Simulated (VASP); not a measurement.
Runs of VASP 6.6.1 on CdTe. The structure is that of space group F-43m (No. 216), or close to it. The cells are those of the table. 

| level | cell | k mesh | cutoff (eV) | smearing | grid for exact exchange (PRECFOCK) | screening parameter | gap on the mesh (eV) | pressure (GPa) |
| --- | --- | --- | --- | --- | --- | --- | --- | --- |
| HSE06 | a = 4.639 Å, angles 60.0°, 2 atoms | 4 × 4 × 4 | 520 | gaussian 0.01 eV | Normal | 0.2079 1/Å | 1.44 | 0.2 |
| PBE | a = 4.623 Å, angles 60.2°, 2 atoms | 4 × 4 × 4 | 500 | gaussian 0.01 eV | - | - | 0.65 | 1.5 |
| r2SCAN | a = 4.731 Å, angles 60.0°, 2 atoms | 6 × 6 × 6 | 520 | gaussian 0.01 eV | - | - | 0.96 | -2.0 |
| PBE | a = 4.639, b = 4.732, c = 4.732 Å, angles 58.7, 60.7, 60.7°, 2 atoms | 4 × 4 × 4 | 500 | gaussian 0.01 eV | - | - | 0.48 | (b) |
| r2SCAN | a = 4.623 Å, angles 60.2°, 2 atoms | 6 × 6 × 6 | 520 | gaussian 0.01 eV | - | - | 1.15 | 0.3 |
| PBE | a = 4.639 Å, angles 60.0°, 2 atoms | 4 × 4 × 4 | 520 | gaussian 0.01 eV | - | - | 0.65 | 1.3 |
| PBE | a = 4.639, b = 4.732, c = 4.732 Å, angles 58.7, 60.7, 60.7°, 2 atoms | 6 × 6 × 6 | 520 | fermi-dirac 0.02 eV | - | - | 0.50 | -0.3 |
| PBE | a = 4.639, b = 4.639, c = 4.708 Å, angles 59.5, 59.5, 59.0°, 2 atoms | 4 × 4 × 4 | 520 | gaussian 0.01 eV | - | - | 0.57 | 1.3 |
| r2SCAN | a = 4.639 Å, angles 60.0°, 2 atoms | 6 × 6 × 6 | 520 | gaussian 0.01 eV | - | - | 1.15 | 0.1 |
| HSE06 | a = 4.731 Å, angles 60.0°, 2 atoms | 4 × 4 × 4 | 520 | gaussian 0.01 eV | Normal | 0.2079 1/Å | 1.25 | (a) |
| PBE | a = 4.639 Å, angles 60.0°, 2 atoms | 6 × 6 × 6 | 520 | fermi-dirac 0.02 eV | - | - | 0.66 | 1.1 |
| r2SCAN | a = 4.639, b = 4.732, c = 4.732 Å, angles 58.7, 60.7, 60.7°, 2 atoms | 6 × 6 × 6 | 520 | gaussian 0.01 eV | - | - | 0.98 | -1.4 |

Alike in all rows: task single point; potentials or basis VASP PAW PBE potentials, release 64 (Cd, Te); no spin polarisation.

Problem. Estimate the missing entries.

Solution. (a) -1.9; (b) -0.2.

Caveats: spin-orbit coupling is left out, which moves the levels of the heavy elements; the PAW data sets were made with another functional, which shifts forces and pressure a little (some runs).

A k mesh can miss the band edges, and the runs leave out spin-orbit coupling on Cd, Te.

Wall time of the runs with 2 atoms in the input: PBE single point (6 runs), 8.5 to 23 s each; r2SCAN single point (4 runs), 44 to 88 s each; HSE06 single point (2 runs), 8.1 to 14 min each. They ran on one MPI rank of various Intel Xeon processors. Launch command: `mpirun -np 1 vasp_std > vasp.out`. Each time covers all that its run computed. The hosts were shared with other jobs.
